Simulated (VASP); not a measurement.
# Pt (Fd-3m) in VASP: single point with LDA

Aim: the single point of Pt with LDA.

Program: VASP 6.6.1. These are calculated values, not measurements. Logs are shortened: lines on timing, memory, paths and dates and some standing lists are left out, and cuts for length are marked.

### Step 1. The cell of the first run

It takes space group Fd-3m (No. 227, cubic). The conventional cell has a = 5.289 Å, b = 5.289 Å, c = 5.289 Å, α = 90.00°, β = 90.00°, γ = 90.00°. Pt (site symmetry -43m) has 4 Pt at 2.29 Å within 3.0 Å.

This isn't the form of Pt at room conditions, which is fcc.

### Step 2. Single point, LDA

File INCAR:

```
PREC     = Accurate       # precision mode
ENCUT    = 500            # plane-wave cutoff, eV
EDIFF    = 1E-6           # SCF threshold, eV
ISMEAR   = -1             # smearing method
SIGMA    = 0.08           # smearing width, eV
LREAL    = False          # projectors in reciprocal space
LASPH    = True           # aspherical terms in the spheres
NELM     = 120            # most SCF steps
ALGO     = Normal         # electronic algorithm
ISIF     = 2              # what is computed and relaxed
LWAVE    = False          # write WAVECAR
LCHARG   = False          # write CHGCAR
NBANDS   = 17             # bands
GGA_COMPAT= False
```

File KPOINTS:

```
Automatic mesh
0
Gamma
  13 13 13
```

File POSCAR:

```
Pt
1.0
    0.0000000000      2.6446547100      2.6446547100
    2.6446547100      0.0000000000      2.6446547100
    2.6446547100      2.6446547100      0.0000000000
Pt
2
Direct
   -0.1250000000     -0.1250000000     -0.1250000000
    0.1250000000      0.1250000000      0.1250000000
```

Potentials or basis: VASP PAW LDA potentials, release 64 (Pt).

Command:

```
> cat potpaw_LDA.64/Pt/POTCAR > POTCAR
> mpirun -np 1 vasp_std > vasp.out
```

OUTCAR:

```text
PREC = Accurate
   ENCUT = 500
   EDIFF = 1E-6
   ISMEAR = -1
   LREAL = False
   LASPH = True
   NELM = 120
   ISIF = 2

 ion  position               nearest neighbor table
   1  0.875  0.875  0.875-   2 2.29   2 2.29   2 2.29   2 2.29
   2  0.125  0.125  0.125-   1 2.29   1 2.29   1 2.29   1 2.29

  LATTYP: Found a face centered cubic cell.
 ALAT       =     5.2893094200

  Lattice vectors:

 A1 = (   0.0000000000,   2.6446547100,   2.6446547100)
 A2 = (   2.6446547100,   0.0000000000,   2.6446547100)
 A3 = (   2.6446547100,   2.6446547100,   0.0000000000)

Analysis of symmetry for initial positions (statically):
=====================================================================
 Subroutine PRICEL returns:
 Original cell was already a primitive cell.

 Routine SETGRP: Setting up the symmetry group for a
 face centered cubic supercell.

 Subroutine GETGRP returns: Found 48 space group operations
 (whereof 12 operations were pure point group operations)
 out of a pool of 48 trial point group operations.

The static configuration has the point symmetry D_3d.
 The point group associated with its full space group is O_h .

Analysis of symmetry for dynamics (positions and initial velocities):
=====================================================================
 Subroutine PRICEL returns:
 Original cell was already a primitive cell.

 Routine SETGRP: Setting up the symmetry group for a
 face centered cubic supercell.

 Subroutine GETGRP returns: Found 48 space group operations
 (whereof 12 operations were pure point group operations)
 out of a pool of 48 trial point group operations.

The dynamic configuration has the point symmetry D_3d.
 The point group associated with its full space group is O_h .

 Subroutine INISYM returns: Found 48 space group operations
 (whereof 12 operations are pure point group operations),
 and found     1 'primitive' translations

----------------------------------------------------------------------------------------

                                     Primitive cell

  volume of cell :      36.9945

  direct lattice vectors                    reciprocal lattice vectors
     0.000000000  2.644654710  2.644654710    -0.189060598  0.189060598  0.189060598
     2.644654710  0.000000000  2.644654710     0.189060598 -0.189060598  0.189060598
     2.644654710  2.644654710  0.000000000     0.189060598  0.189060598 -0.189060598

  length of vectors
     3.740106559  3.740106559  3.740106559     0.327462561  0.327462561  0.327462561

  position of ions in fractional coordinates (direct lattice)
     0.875000000  0.875000000  0.875000000
     0.125000000  0.125000000  0.125000000

  ion indices of the primitive-cell ions
   primitive index   ion index
                 1           1
                 2           2

----------------------------------------------------------------------------------------

 KPOINTS: Automatic mesh

Automatic generation of k-mesh.
 Grid dimensions read from file:
 generate k-points for:   13   13   13

 Generating k-lattice:

  Cartesian coordinates                     Fractional coordinates (reciprocal lattice)
    -0.014543123  0.014543123  0.014543123     0.076923077  0.000000000  0.000000000
     0.014543123 -0.014543123  0.014543123     0.000000000  0.076923077  0.000000000
     0.014543123  0.014543123 -0.014543123     0.000000000  0.000000000  0.076923077

  Length of vectors
     0.025189428  0.025189428  0.025189428

  Shift w.r.t. Gamma in fractional coordinates (k-lattice)
     0.000000000  0.000000000  0.000000000

 Subroutine IBZKPT returns following result:
 ===========================================

 Found     84 irreducible k-points:

 Following reciprocal coordinates:
            Coordinates               Weight
  0.000000  0.000000  0.000000      1.000000
  0.076923  0.000000  0.000000      8.000000
  0.153846  0.000000  0.000000      8.000000
  0.230769  0.000000  0.000000      8.000000
  0.307692  0.000000  0.000000      8.000000
  0.384615  0.000000  0.000000      8.000000
[... 16 lines left out ...]
  0.384615  0.153846  0.000000     24.000000
  0.461538  0.153846  0.000000     24.000000
 [... further k-points ...]
   k-points           NKPTS =     84   k-points in BZ     NKDIM =     84   number of bands    NBANDS=     17
   number of dos      NEDOS =    301   number of ions     NIONS =      2
   total plane-waves  NPLWV =  21952
   dimension x,y,z NGX =    28 NGY =   28 NGZ =   28
   dimension x,y,z NGXF=    56 NGYF=   56 NGZF=   56
   ions per type =               2
   NGX,Y,Z   is equivalent  to a cutoff of  12.45, 12.45, 12.45 a.u.
   NGXF,Y,Z  is equivalent  to a cutoff of  24.89, 24.89, 24.89 a.u.
 SYSTEM =  unknown system
   PREC   = accura    normal or accurate (medium, high low for compatibility)
   ISTART =      0    job   : 0-new  1-cont  2-samecut
   ICHARG =      2    charge: 1-file 2-atom 10-const
   ISPIN  =      1    spin polarized calculation?
   LNONCOLLINEAR =      F non collinear calculations
   LSORBIT =      F    spin-orbit coupling
   LASPH  =      T    aspherical Exc in radial PAW
   ENCUT  =  500.0 eV  36.75 Ry    6.06 a.u.   6.82  6.82  6.82*2*pi/ulx,y,z
   NELM   =    120;   NELMIN=  2; NELMDL= -5     # of ELM steps
   EDIFF  = 0.1E-05   stopping-criterion for ELM
   LREAL  =      F    real-space projection
   EDIFFG = 0.1E-04   stopping-criterion for IOM
   NSW    =      0    number of steps for IOM
   IBRION =     -1    ionic relax: 0-MD 1-quasi-New 2-CG
   NFREE  =      0    steps in history (QN), initial steepest desc. (CG)
   ISIF   =      2    stress and relaxation
   ISYM   =      2    0-nonsym 1-usesym 2-fastsym
   POTIM  = 0.5000    time-step for ionic-motion
   TEBEG  =    0.0;   TEEND  =   0.0 temperature during run
   PSTRESS=    0.0 pullay stress
   NELECT =      20.0000    total number of electrons
   NUPDOWN=      -1.0000    fix difference up-down
   EMIN   =  10.00;   EMAX   =-10.00  energy-range for DOS
   EFERMI =   0.00;   METHOD = LEGACY
   ISMEAR =    -1;   SIGMA  =   0.08  broadening in eV -4-tet -1-fermi 0-gaus
   EFERMI_NEDOS =   21; number of points for ismear=-14 and -15
   IALGO  =     38    algorithm
   IMIX   =      4    mixing-type and parameters
     AMIX     =   0.40;   BMIX     =  1.00
     AMIX_MAG =   1.60;   BMIX_MAG =  1.00
  volume/ion in A,a.u.               =      18.50       124.83
  Fermi-wavevector in a.u.,A,eV,Ry     =   1.333642  2.520217 24.199327  1.778600
  Thomas-Fermi vector in A             =   2.462484
   LORBIT       =      0    0 simple, 1 ext, 2 COOP (PROOUT), +10 PAW based schemes
   GGA     = CA    functional components
   LHFCALC =     F    Hartree Fock is set to
   AEXX    =    0.0000 exact exchange contribution
   IVDW    =     0    specifies the selected vdW correction
   LEPSILON=     F    determine dielectric tensor
   LRPA    =     F    only Hartree local field effects (RPA)
 non-spin polarized calculation
  energy-cutoff  :      500.00
  volume of cell :       36.99
 maximum number of plane-waves:       954
   NGX = 13   NGY = 13   NGZ = 13

 number of electron      20.0000003 magnetization

 Free energy of the ion-electron system (eV)
  ---------------------------------------------------
  ext. energy  EPLUGINS =         0.00000000
  ---------------------------------------------------
  free energy    TOTEN  =       -11.44593808 eV

  energy without entropy =      -11.38114601  energy(sigma->0) =      -11.41354205

 E-fermi :   8.6910     XC(G=0): -12.1452

 val. band max:        8.6884081161   @ k =  -0.3846   0.4615   0.1538
 cond. band min:       8.7059772720   @ k =   0.0769   0.0000   0.0000
 fundamental gap:      0.0175691558
 Fermi energy:         8.6910270552

 k-point     1 :       0.0000    0.0000    0.0000
  band No.  band energies     occupation
      1      -0.5525      2.00000
      2       2.1044      2.00000
      3       2.1044      2.00000
      4       2.6019      2.00000
      5       2.6019      2.00000
      6       2.6019      2.00000
[... 9 lines left out ...]
     16      21.5742      0.00000
     17      23.3876      0.00000

 k-point     2 :       0.0769    0.0000    0.0000
  band No.  band energies     occupation
      1      -0.4370      2.00000
      2       2.0186      2.00000
      3       2.0186      2.00000
      4       2.5878      2.00000
      5       2.7295      2.00000
      6       2.7295      2.00000
[... 9 lines left out ...]
     16      21.4734      0.00000
     17      22.4042      0.00000

 k-point     3 :       0.1538    0.0000    0.0000
  band No.  band energies     occupation
      1      -0.1053      2.00000
      2       1.9037      2.00000
      3       1.9037      2.00000
      4       2.5510      2.00000
      5       2.9429      2.00000
      6       2.9429      2.00000
[... 9 lines left out ...]
     16      21.6456      0.00000
     17      22.3647      0.00000

 k-point     4 :       0.2308    0.0000    0.0000
  band No.  band energies     occupation
      1       0.3914      2.00000
      2       1.8602      2.00000
      3       1.8602      2.00000
      4       2.5025      2.00000
      5       3.0709      2.00000
      6       3.0709      2.00000
[... 9 lines left out ...]
     16      22.5374      0.00000
     17      22.5609      0.00000
[... 343 lines left out ...]
      1       0.9656      2.00000
      2       1.3919      2.00000
      3       2.3907      2.00000
      4       2.4088      2.00000
      5       2.7932      2.00000
      6       3.6699      2.00000
[... 9 lines left out ...]
     16      21.4943      0.00000
     17      23.6809      0.00000

 k-point    23 :       0.3846    0.1538    0.0000
  band No.  band energies     occupation
      1       1.4340      2.00000
      2       1.4738      2.00000
      3       2.2993      2.00000
      4       2.3861      2.00000
      5       2.8232      2.00000
      6       3.5838      2.00000
[... 9 lines left out ...]
     16      22.6277      0.00000
     17      24.0661      0.00000

 k-point    24 :       0.4615    0.1538    0.0000
  band No.  band energies     occupation
      1       1.5097      2.00000
      2       1.8250      2.00000
      3       2.2609      2.00000
      4       2.2774      2.00000
      5       2.9259      2.00000
      6       3.3848      2.00000
[... 9 lines left out ...]
     16      23.5954      0.00000
     17      24.4045      0.00000

 [... further k-points ...]
[... 5 lines left out ...]
  --------------------------------------------------------------------------------------
  -------------------------------------------------------------------------------------
  Total       10.8486116     10.8486116     10.8486116      0.0000000     -0.0000000      0.0000000
  in kB      469.8376498    469.8376498    469.8376498      0.0000000     -0.0000000      0.0000000
  external PRESSURE =     469.8376498 kB  Pullay stress =       0.0000000 kB

 VOLUME and BASIS-vectors are now :
 -----------------------------------------------------------------------------
  energy-cutoff  :      500.00
  volume of cell :       36.99
      direct lattice vectors                 reciprocal lattice vectors
     0.000000000  2.644654710  2.644654710    -0.189060598  0.189060598  0.189060598
     2.644654710  0.000000000  2.644654710     0.189060598 -0.189060598  0.189060598
     2.644654710  2.644654710  0.000000000     0.189060598  0.189060598 -0.189060598

 POSITION                                       TOTAL-FORCE (eV/Angst)
 -----------------------------------------------------------------------------------
      4.62815      4.62815      4.62815        -0.000000     -0.000000     -0.000000
      0.66116      0.66116      0.66116         0.000000      0.000000      0.000000
 -----------------------------------------------------------------------------------
    total drift:                                0.000000     -0.000000     -0.000000

  FREE ENERGIE OF THE ION-ELECTRON SYSTEM (eV)
  ---------------------------------------------------
  free  energy   TOTEN  =       -11.4459380781 eV

  energy  without entropy=      -11.3811460120  energy(sigma->0) =      -11.41354205
```

It took 69 s on 1 thread of Intel Xeon (Emerald Rapids), shared host; peak memory 0.17 GiB.

What came out:

| Quantity | Value |
| --- | --- |
| Free energy | -11.4459 eV |
| Pressure | 47.0 GPa |
| Band gap on the k mesh | zero (bands 10 and 11 overlap by 0.85 eV) |

Caveat: the cell stands under pressure; spin-orbit coupling is left out, which moves the levels of the heavy elements.
